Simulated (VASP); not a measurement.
# V (Im-3m) in VASP: a series of runs

V is run at these levels: PBE; tasks: single point.

Everything below comes from runs of VASP 6.6.1. Logs are shortened: lines on timing, memory, paths and dates and some standing lists are left out, and cuts for length are marked.

## 1. The cell of the first run

Symmetry: Im-3m, No. 229, cubic system. The conventional cell has a = 3.029 Å, b = 3.029 Å, c = 3.029 Å, α = 90.00°, β = 90.00°, γ = 90.00°. V (site symmetry m-3m) has 14 V at 2.62 to 3.03 Å within 3.5 Å.

## 2. Single point, PBE

INCAR reads:

```
SYSTEM = V
  PREC = Accurate
  ENCUT = 500
  EDIFF = 1E-6
  ISMEAR = 0
  SIGMA = 0.1
  LREAL = .False.
  LASPH = .True.
  NELM = 120
  ALGO = Normal
  ISIF = 2
  LWAVE = .False.
  LCHARG = .False.
  GGA = PE
  NBANDS = 12
  GGA_COMPAT = .False.
```

KPOINTS reads:

```
regular mesh
0
Gamma
  14 14 14
  0 0 0
```

POSCAR reads:

```
V
1.0
   -1.5143500000      1.5143500000      1.5143500000
    1.5143500000     -1.5143500000      1.5143500000
    1.5143500000      1.5143500000     -1.5143500000
V
1
Direct
    0.0000000000      0.0000000000      0.0000000000
```

Potentials or basis: VASP PAW PBE potentials, release 64 (V_sv).

Run with:

```sh
> cat potpaw_PBE.64/V_sv/POTCAR > POTCAR
> mpirun -np 1 vasp_std > vasp.out
```

OUTCAR:

```text
SYSTEM = V
   PREC = Accurate
   ENCUT = 500
   EDIFF = 1E-6
   ISMEAR = 0
   LREAL = .False.
   LASPH = .True.
   NELM = 120
   ISIF = 2
   GGA = PE

 ion  position               nearest neighbor table
   1  0.000  0.000  0.000-

  LATTYP: Found a body centered cubic cell.
 ALAT       =     3.0287000000

  Lattice vectors:

 A1 = (  -1.5143500000,   1.5143500000,   1.5143500000)
 A2 = (   1.5143500000,  -1.5143500000,   1.5143500000)
 A3 = (   1.5143500000,   1.5143500000,  -1.5143500000)

Analysis of symmetry for initial positions (statically):
=====================================================================
 Subroutine PRICEL returns:
 Original cell was already a primitive cell.

 Routine SETGRP: Setting up the symmetry group for a
 body centered cubic supercell.

 Subroutine GETGRP returns: Found 48 space group operations
 (whereof 48 operations were pure point group operations)
 out of a pool of 48 trial point group operations.

The static configuration has the point symmetry O_h .

Analysis of symmetry for dynamics (positions and initial velocities):
=====================================================================
 Subroutine PRICEL returns:
 Original cell was already a primitive cell.

 Routine SETGRP: Setting up the symmetry group for a
 body centered cubic supercell.

 Subroutine GETGRP returns: Found 48 space group operations
 (whereof 48 operations were pure point group operations)
 out of a pool of 48 trial point group operations.

The dynamic configuration has the point symmetry O_h .

 Subroutine INISYM returns: Found 48 space group operations
 (whereof 48 operations are pure point group operations),
 and found     1 'primitive' translations

----------------------------------------------------------------------------------------

                                     Primitive cell

  volume of cell :      13.8912

  direct lattice vectors                    reciprocal lattice vectors
    -1.514350000  1.514350000  1.514350000     0.000000000  0.330174662  0.330174662
     1.514350000 -1.514350000  1.514350000     0.330174662  0.000000000  0.330174662
     1.514350000  1.514350000 -1.514350000     0.330174662  0.330174662  0.000000000

  length of vectors
     2.622931140  2.622931140  2.622931140     0.466937486  0.466937486  0.466937486

  position of ions in fractional coordinates (direct lattice)
     0.000000000  0.000000000  0.000000000

  ion indices of the primitive-cell ions
   primitive index   ion index
                 1           1

----------------------------------------------------------------------------------------

 KPOINTS: regular mesh

Automatic generation of k-mesh.
 Grid dimensions read from file:
 generate k-points for:   14   14   14

 Generating k-lattice:

  Cartesian coordinates                     Fractional coordinates (reciprocal lattice)
     0.000000000  0.023583904  0.023583904     0.071428571  0.000000000  0.000000000
     0.023583904  0.000000000  0.023583904     0.000000000  0.071428571  0.000000000
     0.023583904  0.023583904  0.000000000     0.000000000  0.000000000  0.071428571

  Length of vectors
     0.033352678  0.033352678  0.033352678

  Shift w.r.t. Gamma in fractional coordinates (k-lattice)
     0.000000000  0.000000000  0.000000000

 Subroutine IBZKPT returns following result:
 ===========================================

 Found    104 irreducible k-points:

 Following reciprocal coordinates:
            Coordinates               Weight
  0.000000  0.000000  0.000000      1.000000
  0.071429  0.000000  0.000000     12.000000
  0.142857  0.000000  0.000000     12.000000
  0.214286  0.000000  0.000000     12.000000
  0.285714  0.000000  0.000000     12.000000
  0.357143  0.000000  0.000000     12.000000
[... 16 lines left out ...]
  0.285714  0.285714  0.000000     24.000000
  0.357143  0.285714  0.000000     24.000000
 [... further k-points ...]
   k-points           NKPTS =    104   k-points in BZ     NKDIM =    104   number of bands    NBANDS=     12
   number of dos      NEDOS =    301   number of ions     NIONS =      1
   total plane-waves  NPLWV =   8000
   dimension x,y,z NGX =    20 NGY =   20 NGZ =   20
   dimension x,y,z NGXF=    40 NGYF=   40 NGZF=   40
   ions per type =               1
   NGX,Y,Z   is equivalent  to a cutoff of  12.68, 12.68, 12.68 a.u.
   NGXF,Y,Z  is equivalent  to a cutoff of  25.35, 25.35, 25.35 a.u.
 SYSTEM =  V
   PREC   = accura    normal or accurate (medium, high low for compatibility)
   ISTART =      0    job   : 0-new  1-cont  2-samecut
   ICHARG =      2    charge: 1-file 2-atom 10-const
   ISPIN  =      1    spin polarized calculation?
   LNONCOLLINEAR =      F non collinear calculations
   LSORBIT =      F    spin-orbit coupling
   LASPH  =      T    aspherical Exc in radial PAW
   ENCUT  =  500.0 eV  36.75 Ry    6.06 a.u.   4.78  4.78  4.78*2*pi/ulx,y,z
   NELM   =    120;   NELMIN=  2; NELMDL= -5     # of ELM steps
   EDIFF  = 0.1E-05   stopping-criterion for ELM
   LREAL  =      F    real-space projection
   EDIFFG = 0.1E-04   stopping-criterion for IOM
   NSW    =      0    number of steps for IOM
   IBRION =     -1    ionic relax: 0-MD 1-quasi-New 2-CG
   NFREE  =      0    steps in history (QN), initial steepest desc. (CG)
   ISIF   =      2    stress and relaxation
   ISYM   =      2    0-nonsym 1-usesym 2-fastsym
   POTIM  = 0.5000    time-step for ionic-motion
   TEBEG  =    0.0;   TEEND  =   0.0 temperature during run
   PSTRESS=    0.0 pullay stress
   NELECT =      13.0000    total number of electrons
   NUPDOWN=      -1.0000    fix difference up-down
   EMIN   =  10.00;   EMAX   =-10.00  energy-range for DOS
   EFERMI =   0.00;   METHOD = LEGACY
   ISMEAR =     0;   SIGMA  =   0.10  broadening in eV -4-tet -1-fermi 0-gaus
   EFERMI_NEDOS =   21; number of points for ismear=-14 and -15
   IALGO  =     38    algorithm
   IMIX   =      4    mixing-type and parameters
     AMIX     =   0.40;   BMIX     =  1.00
     AMIX_MAG =   1.60;   BMIX_MAG =  1.00
  volume/ion in A,a.u.               =      13.89        93.74
  Fermi-wavevector in a.u.,A,eV,Ry     =   1.601313  3.026044 34.888125  2.564205
  Thomas-Fermi vector in A             =   2.698311
   LORBIT       =      0    0 simple, 1 ext, 2 COOP (PROOUT), +10 PAW based schemes
   GGA     = PE    functional components
   LHFCALC =     F    Hartree Fock is set to
   AEXX    =    0.0000 exact exchange contribution
   IVDW    =     0    specifies the selected vdW correction
   LEPSILON=     F    determine dielectric tensor
   LRPA    =     F    only Hartree local field effects (RPA)
 non-spin polarized calculation
 Gauss-broadening in eV      SIGMA  =   0.10
  energy-cutoff  :      500.00
  volume of cell :       13.89
 maximum number of plane-waves:       370
   NGX =  9   NGY =  9   NGZ =  9

 number of electron      12.9999997 magnetization

 Free energy of the ion-electron system (eV)
  ---------------------------------------------------
  ext. energy  EPLUGINS =         0.00000000
  ---------------------------------------------------
  free energy    TOTEN  =        -8.99404479 eV

  energy without entropy =       -8.98748248  energy(sigma->0) =       -8.99076364

 E-fermi :   9.3330     XC(G=0): -12.7375

 val. band max:        9.3248779765   @ k =   0.0714   0.0714   0.0714
 cond. band min:       9.3367986124   @ k =  -0.2857   0.2857   0.1429
 fundamental gap:      0.0119206360
 Fermi energy:         9.3330355831

 k-point     1 :       0.0000    0.0000    0.0000
  band No.  band energies     occupation
      1     -54.4233      2.00000
      2     -27.7717      2.00000
      3     -27.7717      2.00000
      4     -27.7717      2.00000
      5       2.8111      2.00000
      6       9.7369      0.00000
      7       9.7369      0.00000
      8       9.7369      0.00000
      9      11.6704      0.00000
     10      11.6704      0.00000
     11      29.5725      0.00000
     12      29.5725      0.00000

 k-point     2 :       0.0714    0.0000    0.0000
  band No.  band energies     occupation
      1     -54.4147      2.00000
      2     -27.8137      2.00000
      3     -27.7846      2.00000
      4     -27.7719      2.00000
      5       3.0112      2.00000
      6       9.6534      0.00001
      7       9.7181      0.00000
      8       9.8774      0.00000
      9      11.5765      0.00000
     10      11.6760      0.00000
     11      29.1782      0.00000
     12      29.5285      0.00000

 k-point     3 :       0.1429    0.0000    0.0000
  band No.  band energies     occupation
      1     -54.3907      2.00000
      2     -27.9305      2.00000
      3     -27.8207      2.00000
      4     -27.7727      2.00000
      5       3.5849      2.00000
      6       9.4265      0.18606
      7       9.6217      0.00004
      8      10.2845      0.00000
      9      11.3974      0.00000
     10      11.6973      0.00000
     11      28.0098      0.00000
     12      29.1575      0.00000

 k-point     4 :       0.2143    0.0000    0.0000
  band No.  band energies     occupation
      1     -54.3559      2.00000
      2     -28.0968      2.00000
      3     -27.8725      2.00000
      4     -27.7738      2.00000
      5       4.4406      2.00000
      6       9.1150      1.99796
      7       9.4138      0.25319
      8      10.9128      0.00000
      9      11.3279      0.00000
     10      11.7434      0.00000
     11      26.1575      0.00000
     12      28.2158      0.00000

 k-point     5 :       0.2857    0.0000    0.0000
  band No.  band energies     occupation
      1     -54.3170      2.00000
      2     -28.2780      2.00000
      3     -27.9296      2.00000
      4     -27.7750      2.00000
      5       5.3716      2.00000
      6       8.7889      2.00000
      7       9.2843      1.50959
      8      11.4148      0.00000
      9      11.6795      0.00000
     10      11.8170      0.00000
     11      23.9150      0.00000
     12      27.0166      0.00000
[... 228 lines left out ...]
      1     -54.2486      2.00000
      2     -28.4459      2.00000
      3     -28.1016      2.00000
      4     -27.8522      2.00000
      5       7.1161      2.00000
      6       8.2810      2.00000
      7       8.9255      2.00000
      8      11.4756      0.00000
      9      12.1242      0.00000
     10      14.4637      0.00000
     11      20.9723      0.00000
     12      22.4922      0.00000

 k-point    22 :       0.3571    0.2143    0.0000
  band No.  band energies     occupation
      1     -54.2352      2.00000
      2     -28.4687      2.00000
      3     -28.1546      2.00000
      4     -27.8567      2.00000
      5       7.2004      2.00000
      6       8.3003      2.00000
      7       9.0839      1.99957
      8      11.6131      0.00000
      9      12.1783      0.00000
     10      15.5278      0.00000
     11      19.2869      0.00000
     12      22.0504      0.00000

 k-point    23 :       0.2857    0.2857    0.0000
  band No.  band energies     occupation
      1     -54.2333      2.00000
      2     -28.4232      2.00000
      3     -28.2036      2.00000
      4     -27.8665      2.00000
      5       7.5568      2.00000
      6       8.1862      2.00000
      7       8.7791      2.00000
      8      11.6527      0.00000
      9      12.0947      0.00000
     10      15.9324      0.00000
     11      19.9775      0.00000
     12      20.7492      0.00000

 k-point    24 :       0.3571    0.2857    0.0000
  band No.  band energies     occupation
      1     -54.2279      2.00000
      2     -28.3912      2.00000
      3     -28.2646      2.00000
      4     -27.8707      2.00000
      5       7.6661      2.00000
      6       8.2899      2.00000
      7       8.6327      2.00000
      8      11.7842      0.00000
      9      12.0376      0.00000
     10      17.0785      0.00000
     11      18.7363      0.00000
     12      20.3778      0.00000

 [... further k-points ...]

------------------------ aborting loop because EDIFF is reached ----------------------------------------

  FORCE on cell =-STRESS in cart. coord.  units (eV):
  Direction    XX          YY          ZZ          XY          YZ          ZX
  --------------------------------------------------------------------------------------
  -------------------------------------------------------------------------------------
  Total       -0.4658803     -0.4658803     -0.4658803      0.0000000     -0.0000000      0.0000000
  in kB      -53.7336253    -53.7336253    -53.7336253      0.0000000     -0.0000000      0.0000000
  external PRESSURE =     -53.7336253 kB  Pullay stress =       0.0000000 kB

 VOLUME and BASIS-vectors are now :
 -----------------------------------------------------------------------------
  energy-cutoff  :      500.00
  volume of cell :       13.89
      direct lattice vectors                 reciprocal lattice vectors
    -1.514350000  1.514350000  1.514350000     0.000000000  0.330174662  0.330174662
     1.514350000 -1.514350000  1.514350000     0.330174662  0.000000000  0.330174662
     1.514350000  1.514350000 -1.514350000     0.330174662  0.330174662  0.000000000

 POSITION                                       TOTAL-FORCE (eV/Angst)
 -----------------------------------------------------------------------------------
      0.00000      0.00000      0.00000        -0.000000      0.000000     -0.000000
 -----------------------------------------------------------------------------------
    total drift:                                0.000000     -0.000000      0.000000

  FREE ENERGIE OF THE ION-ELECTRON SYSTEM (eV)
  ---------------------------------------------------
  free  energy   TOTEN  =        -8.9940447910 eV

  energy  without entropy=       -8.9874824823  energy(sigma->0) =       -8.99076364
```

It used 14 s of CPU time on 1 thread of Intel Xeon 8481C, on a shared host.

Results:

* Free energy: -8.9940 eV
* Pressure: -5.4 GPa
* Band gap on the k mesh: zero (an odd number of electrons rules out a gap without spin polarisation)

Levels at points of the mesh, in eV from the Fermi level:
| k point | band 2 | band 3 | band 4 | band 5 | band 6 | band 7 | band 8 | band 9 | band 10 | band 11 |
| --- | --- | --- | --- | --- | --- | --- | --- | --- | --- | --- |
| (0.00, 0.00, 0.00) | -37.10 | -37.10 | -37.10 | -6.52 | 0.40 | 0.40 | 0.40 | 2.34 | 2.34 | 20.24 |
| (0.50, 0.00, 0.00) | -37.92 | -37.36 | -37.11 | -3.07 | -1.07 | 1.53 | 2.33 | 2.68 | 3.95 | 9.79 |
| (0.50, 0.50, 0.50) | -37.66 | -37.66 | -37.66 | -2.86 | -2.86 | 3.57 | 3.57 | 3.57 | 9.91 | 9.91 |

Caveat: the cell stands under tension.

(Part 1 of 2 ends here.)

The gap in the log of VASP goes by the Fermi energy; the results here count the filled bands.